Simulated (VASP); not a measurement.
Here is a VASP 6.6.1 calculation.

Contents of POSCAR:

```
Li
1.0
    3.0147964037      0.0000000000      0.0000000000
   -1.5073982019      2.6108902729      0.0000000000
    0.0000000000      0.0000000000      5.1083222000
Li
2
Direct
    0.3333333333      0.6666666667      0.2500000000
    0.7110620037      0.3658329757      0.7500000000
```

INCAR.step1

```
SYSTEM = Li
PREC = Accurate ; ENCUT = 520
ISMEAR = -1 ; SIGMA = 0.05
LREAL = .FALSE. ; LASPH = .TRUE.
NELM = 100 ; NBANDS = 10
GGA = PE ; ALGO = Normal
EDIFF = 1E-4 ; LWAVE = .TRUE.
LCHARG = .FALSE.
```

INCAR.step2

```
SYSTEM = Li
PREC = Accurate ; ENCUT = 520
EDIFF = 1E-8 ; ISMEAR = -1
SIGMA = 0.05 ; LREAL = .FALSE.
LASPH = .TRUE. ; NELM = 100
ALGO = Normal ; ISIF = 2
LWAVE = .FALSE. ; LCHARG = .FALSE.
METAGGA = R2SCAN ; LMIXTAU = .TRUE.
LEFG = .TRUE. ; NBANDS = 10
ISTART = 1
```

KPOINTS

```
regular mesh
0
G
  14 14 7
  0 0 0
```

Potentials or basis: VASP PAW PBE potentials, release 64 (Li_sv).

Command:

```bash
$ cat potpaw_PBE.64/Li_sv/POTCAR > POTCAR
$ cp INCAR.step1 INCAR
$ mpirun -np 1 vasp_std > vasp.out
$ cp INCAR.step2 INCAR
$ mpirun -np 1 vasp_std > vasp.out
```

(1) What does it give for the band gap on the k mesh?

(2) Estimate the largest force.

Results:

(1) zero (bands 3 and 4 overlap by 4.44 eV).

(2) 0.016 eV/Å.

Caveat: the cell differs from its parent crystal (0.084853, 0.0] A); without QUAD_EFG the Cq values of the log hold for a quadrupole moment of 1 mb, not for the nuclei; the PAW data sets were made with another functional, which shifts forces and pressure a little.

The VASP run behind this (2 atoms in its input) took 8.6 min on one MPI rank of Intel Xeon 6975P-C (Granite Rapids). The host was shared with other jobs, which can slow a run.
